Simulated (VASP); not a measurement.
A run of VASP 6.6.1:

Contents of POSCAR:

```
V
1.0
    4.4522008663      0.0000000000      0.0000000000
   -2.2261004331      3.8557190529      0.0000000000
    0.0000000000      0.0000000000      2.3895270998
V
3
Direct
    0.0000000000      0.0000000000      0.0000000000
    0.3333333333      0.6666666667      0.5000000000
    0.6666666667      0.3333333333      0.5000000000
```

Contents of INCAR.step1:

```
SYSTEM = V
ALGO = Normal ; EDIFF = 1E-7
ENCUT = 520 ; GGA = PE
ISIF = 2 ; ISMEAR = -1
LASPH = .TRUE. ; LCHARG = .TRUE.
LMAXMIX = 4 ; LREAL = .FALSE.
LWAVE = .FALSE. ; NBANDS = 26
NELM = 60 ; PREC = Accurate
SIGMA = 0.08
```

KPOINTS.step1

```
k-points
0
G
  8 8 12
  0 0 0
```

Contents of INCAR.step2:

```
SYSTEM = V
ALGO = Normal ; EDIFF = 1E-7
ENCUT = 520 ; GGA = PE
ICHARG = 11 ; ISIF = 2
ISMEAR = -5 ; LASPH = .TRUE.
LCHARG = .FALSE. ; LMAXMIX = 4
LORBIT = 10 ; LREAL = .FALSE.
LWAVE = .FALSE. ; NBANDS = 26
NEDOS = 1001 ; NELM = 60
PREC = Accurate ; SIGMA = 0.08
```

Contents of KPOINTS.step2:

```
k-points
0
G
  12 12 18
  0 0 0
```

Potentials or basis: VASP PAW PBE potentials, release 64 (V_sv).

Launch:

```sh
$ cat potpaw_PBE.64/V_sv/POTCAR > POTCAR
$ cp INCAR.step1 INCAR
$ cp KPOINTS.step1 KPOINTS
$ mpirun -np 1 vasp_std > vasp.out
$ cp INCAR.step2 INCAR
$ cp KPOINTS.step2 KPOINTS
$ mpirun -np 1 vasp_std > vasp.out
```

Hardware: 1 thread of Intel(R) Xeon(R) 6975P-C (Granite Rapids), with other jobs on the host.

Task: Estimate the wall time of this run.

Result: Run time: 97 s on 1 thread of Intel(R) Xeon(R) 6975P-C (Granite Rapids) (shared host), peak memory 0.26 GiB. Counts: k points 190.
